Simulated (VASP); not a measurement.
# TiC (Fmmm) in VASP: single point with PBEsol

Aim: the single point of TiC with PBEsol.

Everything below comes from runs of VASP 6.6.1. Logs are shortened: lines on timing, memory, paths and dates and some standing lists are left out, and cuts for length are marked.

## (1) The cell of the first run

Symmetry: Fmmm, No. 69, orthorhombic system. Conventional cell: a = 4.052 Å, b = 4.293 Å, c = 4.535 Å, α = 90.00°, β = 90.00°, γ = 90.00°. Within 2.7 Å of Ti (site symmetry mmm) lie 6 C at 2.03 to 2.27 Å. C (site symmetry mmm) has 6 Ti at 2.03 to 2.27 Å within 2.7 Å.

## (2) Single point, PBEsol (strain +0.0562 x Voigt [1, -1, 0, 0, 0, 0])

The input, INCAR:

```
PREC = Accurate ; ENCUT = 520
EDIFF = 1E-6 ; ISMEAR = 0
SIGMA = 0.15 ; LREAL = F
LASPH = T ; NELM = 100
ALGO = Normal ; ISIF = 2
LWAVE = F ; LCHARG = F
GGA = PS ; NBANDS = 15
```

The input, KPOINTS:

```
Automatic mesh
0
Gamma
  24 24 24
```

The input, POSCAR:

```
TiC
1.0
    0.0000000000      2.0260417444      2.1466854677
    2.2673291910      0.0000000000      2.1466854677
    2.2673291910      2.0260417444      0.0000000000
Ti C
1 1
Direct
    0.0000000000      0.0000000000      0.0000000000
    0.5000000000      0.5000000000      0.5000000000
```

Potentials or basis: VASP PAW PBE potentials, release 64 (Ti_sv, C).

Run with:

```console
$ cat potpaw_PBE.64/Ti_sv/POTCAR potpaw_PBE.64/C/POTCAR > POTCAR
$ mpirun -np 1 vasp_std > vasp.out
```

OUTCAR:

```text
PREC = Accurate
   ENCUT = 520
   EDIFF = 1E-6
   ISMEAR = 0
   LREAL = F
   LASPH = T
   NELM = 100
   ISIF = 2
   GGA = PS

 ion  position               nearest neighbor table
   1  0.000  0.000  0.000-   2 2.03   2 2.03   2 2.15   2 2.15   2 2.27   2 2.27
   2  0.500  0.500  0.500-   1 2.03   1 2.03   1 2.15   1 2.15   1 2.27   1 2.27

  LATTYP: Found a face centered orthorhombic cell.
 ALAT       =     4.0520834888
 B/A-ratio  =     1.0595465141
 C/A-ratio  =     1.1190930282

  Lattice vectors:

 A1 = (  -2.2673291910,   0.0000000000,  -2.1466854677)
 A2 = (  -2.2673291910,   2.0260417444,   0.0000000000)
 A3 = (   0.0000000000,   2.0260417444,  -2.1466854677)

Analysis of symmetry for initial positions (statically):
=====================================================================
 Subroutine PRICEL returns:
 Original cell was already a primitive cell.

 Routine SETGRP: Setting up the symmetry group for a
 face centered orthorhombic supercell.

 Subroutine GETGRP returns: Found  8 space group operations
 (whereof  8 operations were pure point group operations)
 out of a pool of  8 trial point group operations.

The static configuration has the point symmetry D_2h.

Analysis of symmetry for dynamics (positions and initial velocities):
=====================================================================
 Subroutine PRICEL returns:
 Original cell was already a primitive cell.

 Routine SETGRP: Setting up the symmetry group for a
 face centered orthorhombic supercell.

 Subroutine GETGRP returns: Found  8 space group operations
 (whereof  8 operations were pure point group operations)
 out of a pool of  8 trial point group operations.

The dynamic configuration has the point symmetry D_2h.

 Subroutine INISYM returns: Found  8 space group operations
 (whereof  8 operations are pure point group operations),
 and found     1 'primitive' translations

----------------------------------------------------------------------------------------

                                     Primitive cell

  volume of cell :      19.7225

  direct lattice vectors                    reciprocal lattice vectors
     0.000000000  2.026041744  2.146685468    -0.220523778  0.246786623  0.232917215
     2.267329191  0.000000000  2.146685468     0.220523778 -0.246786623  0.232917215
     2.267329191  2.026041744  0.000000000     0.220523778  0.246786623 -0.232917215

  length of vectors
     2.951796681  3.122345298  3.040662232     0.404703352  0.404703352  0.404703352

  position of ions in fractional coordinates (direct lattice)
     0.000000000  0.000000000  0.000000000
     0.500000000  0.500000000  0.500000000

  ion indices of the primitive-cell ions
   primitive index   ion index
                 1           1
                 2           2

----------------------------------------------------------------------------------------

 KPOINTS: Automatic mesh

Automatic generation of k-mesh.
 Grid dimensions read from file:
 generate k-points for:   24   24   24

 Generating k-lattice:

  Cartesian coordinates                     Fractional coordinates (reciprocal lattice)
    -0.009188491  0.010282776  0.009704884     0.041666667  0.000000000 -0.000000000
     0.009188491 -0.010282776  0.009704884     0.000000000  0.041666667  0.000000000
     0.009188491  0.010282776 -0.009704884    -0.000000000  0.000000000  0.041666667

  Length of vectors
     0.016862640  0.016862640  0.016862640

  Shift w.r.t. Gamma in fractional coordinates (k-lattice)
     0.000000000  0.000000000  0.000000000

 Subroutine IBZKPT returns following result:
 ===========================================

 Found   1963 irreducible k-points:

 Following reciprocal coordinates:
            Coordinates               Weight
  0.000000  0.000000  0.000000      1.000000
  0.041667 -0.000000  0.000000      8.000000
  0.083333 -0.000000  0.000000      8.000000
  0.125000  0.000000 -0.000000      8.000000
  0.166667 -0.000000 -0.000000      8.000000
  0.208333 -0.000000 -0.000000      8.000000
[... 16 lines left out ...]
  0.416667  0.041667  0.000000      8.000000
  0.458333  0.041667  0.000000      8.000000
 [... further k-points ...]
   k-points           NKPTS =   1963   k-points in BZ     NKDIM =   1963   number of bands    NBANDS=     15
   number of dos      NEDOS =    301   number of ions     NIONS =      2
   total plane-waves  NPLWV =  13824
   dimension x,y,z NGX =    24 NGY =   24 NGZ =   24
   dimension x,y,z NGXF=    48 NGYF=   48 NGZF=   48
   ions per type =               1   1
   NGX,Y,Z   is equivalent  to a cutoff of  13.52, 12.78, 13.12 a.u.
   NGXF,Y,Z  is equivalent  to a cutoff of  27.03, 25.56, 26.24 a.u.
 SYSTEM =  unknown system
   PREC   = accura    normal or accurate (medium, high low for compatibility)
   ISTART =      0    job   : 0-new  1-cont  2-samecut
   ICHARG =      2    charge: 1-file 2-atom 10-const
   ISPIN  =      1    spin polarized calculation?
   LNONCOLLINEAR =      F non collinear calculations
   LSORBIT =      F    spin-orbit coupling
   LASPH  =      T    aspherical Exc in radial PAW
   ENCUT  =  520.0 eV  38.22 Ry    6.18 a.u.   5.49  5.81  5.65*2*pi/ulx,y,z
   NELM   =    100;   NELMIN=  2; NELMDL= -5     # of ELM steps
   EDIFF  = 0.1E-05   stopping-criterion for ELM
   LREAL  =      F    real-space projection
   EDIFFG = 0.1E-04   stopping-criterion for IOM
   NSW    =      0    number of steps for IOM
   IBRION =     -1    ionic relax: 0-MD 1-quasi-New 2-CG
   NFREE  =      0    steps in history (QN), initial steepest desc. (CG)
   ISIF   =      2    stress and relaxation
   ISYM   =      2    0-nonsym 1-usesym 2-fastsym
   POTIM  = 0.5000    time-step for ionic-motion
   TEBEG  =    0.0;   TEEND  =   0.0 temperature during run
   PSTRESS=    0.0 pullay stress
   NELECT =      16.0000    total number of electrons
   NUPDOWN=      -1.0000    fix difference up-down
   EMIN   =  10.00;   EMAX   =-10.00  energy-range for DOS
   EFERMI =   0.00;   METHOD = LEGACY
   ISMEAR =     0;   SIGMA  =   0.15  broadening in eV -4-tet -1-fermi 0-gaus
   EFERMI_NEDOS =   21; number of points for ismear=-14 and -15
   IALGO  =     38    algorithm
   IMIX   =      4    mixing-type and parameters
     AMIX     =   0.40;   BMIX     =  1.00
     AMIX_MAG =   1.60;   BMIX_MAG =  1.00
  volume/ion in A,a.u.               =       9.86        66.55
  Fermi-wavevector in a.u.,A,eV,Ry     =   1.526843  2.885315 31.718573  2.331249
  Thomas-Fermi vector in A             =   2.634821
   LORBIT       =      0    0 simple, 1 ext, 2 COOP (PROOUT), +10 PAW based schemes
   GGA     = PS    functional components
   LHFCALC =     F    Hartree Fock is set to
   AEXX    =    0.0000 exact exchange contribution
   IVDW    =     0    specifies the selected vdW correction
   LEPSILON=     F    determine dielectric tensor
   LRPA    =     F    only Hartree local field effects (RPA)
 non-spin polarized calculation
 Gauss-broadening in eV      SIGMA  =   0.15
  energy-cutoff  :      520.00
  volume of cell :       19.72
 maximum number of plane-waves:       544
 NGX is ok and might be reduce to    24

 number of electron      16.0000003 magnetization

 Free energy of the ion-electron system (eV)
  ---------------------------------------------------
  ext. energy  EPLUGINS =         0.00000000
  ---------------------------------------------------
  free energy    TOTEN  =       -19.62819060 eV

  energy without entropy =      -19.62497426  energy(sigma->0) =      -19.62658243

 E-fermi :   9.6688     XC(G=0): -12.9963

 val. band max:        9.6680866560   @ k =  -0.0417   0.4583   0.5000
 cond. band min:       9.6721654797   @ k =   0.2917   0.0000   0.2083
 fundamental gap:      0.0040788237
 Fermi energy:         9.6688228770

 k-point     1 :       0.0000    0.0000    0.0000
  band No.  band energies     occupation
      1     -46.5526      2.00000
      2     -22.7453      2.00000
      3     -22.6448      2.00000
      4     -22.6183      2.00000
      5      -2.8538      2.00000
      6       9.9296      0.01394
      7      10.3767      0.00000
      8      10.8026      0.00000
      9      10.9596      0.00000
     10      11.1649      0.00000
     11      11.3783      0.00000
     12      11.6677      0.00000
     13      11.7074      0.00000
     14      20.8300      0.00000
     15      23.8090      0.00000

 k-point     2 :       0.0417   -0.0000    0.0000
  band No.  band energies     occupation
      1     -46.5512      2.00000
      2     -22.7489      2.00000
      3     -22.6495      2.00000
      4     -22.6221      2.00000
      5      -2.8119      2.00000
      6       9.8376      0.11154
      7      10.1804      0.00000
      8      10.5677      0.00000
      9      10.7031      0.00000
     10      11.0086      0.00000
     11      11.5609      0.00000
     12      11.7946      0.00000
     13      12.3647      0.00000
     14      20.8992      0.00000
     15      23.8320      0.00000

 k-point     3 :       0.0833   -0.0000    0.0000
  band No.  band energies     occupation
      1     -46.5468      2.00000
      2     -22.7612      2.00000
      3     -22.6669      2.00000
      4     -22.6278      2.00000
      5      -2.6875      2.00000
      6       9.5030      1.88211
      7       9.6311      1.27794
      8      10.1327      0.00001
      9      10.5806      0.00000
     10      10.8868      0.00000
     11      11.8035      0.00000
     12      12.4576      0.00000
     13      13.1239      0.00000
     14      21.0887      0.00000
     15      23.8772      0.00000
[... 343 lines left out ...]
 k-point    23 :       0.4167    0.0417    0.0000
  band No.  band energies     occupation
      1     -46.4721      2.00000
      2     -23.1901      2.00000
      3     -22.8000      2.00000
      4     -22.6482      2.00000
      5       0.2263      2.00000
      6       4.4283      2.00000
      7       6.6767      2.00000
      8       6.9096      2.00000
      9      12.3076      0.00000
     10      12.6216      0.00000
     11      13.6772      0.00000
     12      16.8783      0.00000
     13      18.4455      0.00000
     14      18.7879      0.00000
     15      24.6138      0.00000

 k-point    24 :       0.4583    0.0417    0.0000
  band No.  band energies     occupation
      1     -46.4669      2.00000
      2     -23.2229      2.00000
      3     -22.8051      2.00000
      4     -22.6496      2.00000
      5       0.6174      2.00000
      6       3.9621      2.00000
      7       6.5595      2.00000
      8       6.7550      2.00000
      9      12.4457      0.00000
     10      12.8198      0.00000
     11      13.9182      0.00000
     12      17.1509      0.00000
     13      18.3009      0.00000
     14      18.7299      0.00000
     15      24.2278      0.00000

 [... further k-points ...]

------------------------ aborting loop because EDIFF is reached ----------------------------------------

  FORCE on cell =-STRESS in cart. coord.  units (eV):
  Direction    XX          YY          ZZ          XY          YZ          ZX
  --------------------------------------------------------------------------------------
  -------------------------------------------------------------------------------------
  Total       -2.1677599      4.1924197      0.1483712      0.0000000     -0.0000000      0.0000000
  in kB     -176.1004170    340.5759353     12.0530997      0.0000000     -0.0000000      0.0000000
  external PRESSURE =      58.8428727 kB  Pullay stress =       0.0000000 kB

 VOLUME and BASIS-vectors are now :
 -----------------------------------------------------------------------------
  energy-cutoff  :      520.00
  volume of cell :       19.72
      direct lattice vectors                 reciprocal lattice vectors
     0.000000000  2.026041744  2.146685468    -0.220523778  0.246786623  0.232917215
     2.267329191  0.000000000  2.146685468     0.220523778 -0.246786623  0.232917215
     2.267329191  2.026041744  0.000000000     0.220523778  0.246786623 -0.232917215

 POSITION                                       TOTAL-FORCE (eV/Angst)
 -----------------------------------------------------------------------------------
      0.00000      0.00000      0.00000         0.000000      0.000000      0.000000
      2.26733      2.02604      2.14669        -0.000000     -0.000000      0.000000
 -----------------------------------------------------------------------------------
    total drift:                                0.000000     -0.000000     -0.000000

  FREE ENERGIE OF THE ION-ELECTRON SYSTEM (eV)
  ---------------------------------------------------
  free  energy   TOTEN  =       -19.6281906027 eV

  energy  without entropy=      -19.6249742560  energy(sigma->0) =      -19.62658243
```

Wall time 3.4 min (1 thread of Intel Xeon 6975P-C (Granite Rapids), shared host); peak memory 0.64 GiB.

Results:

- Free energy: -19.6282 eV
- Pressure: 5.9 GPa
- Band gap on the k mesh: zero (bands 8 and 9 overlap by 2.06 eV)

Levels at points of the mesh, in eV from the Fermi level:
```tsv
k point	band 6	band 7	band 8	band 9	band 10	band 11
(0.00, 0.00, 0.00)	0.26	0.71	1.13	1.29	1.50	1.71
(0.50, 0.00, 0.00)	-6.03	-3.18	-3.01	2.85	3.29	4.42
(0.50, 0.50, 0.00)	-3.48	-1.71	-0.01	0.15	2.68	3.29
(0.50, 0.00, 0.50)	-2.75	-1.86	-0.43	-0.43	2.88	3.45
(0.00, 0.50, 0.50)	-4.03	-1.67	0.36	0.51	2.80	3.48
```

Caveat: the cell differs from its parent crystal (strain +0.0562 x Voigt [1, -1, 0, 0, 0, 0]); the stress differs along the axes, from -18 to 34 GPa; the PAW data sets were made with another functional, which shifts forces and pressure a little.
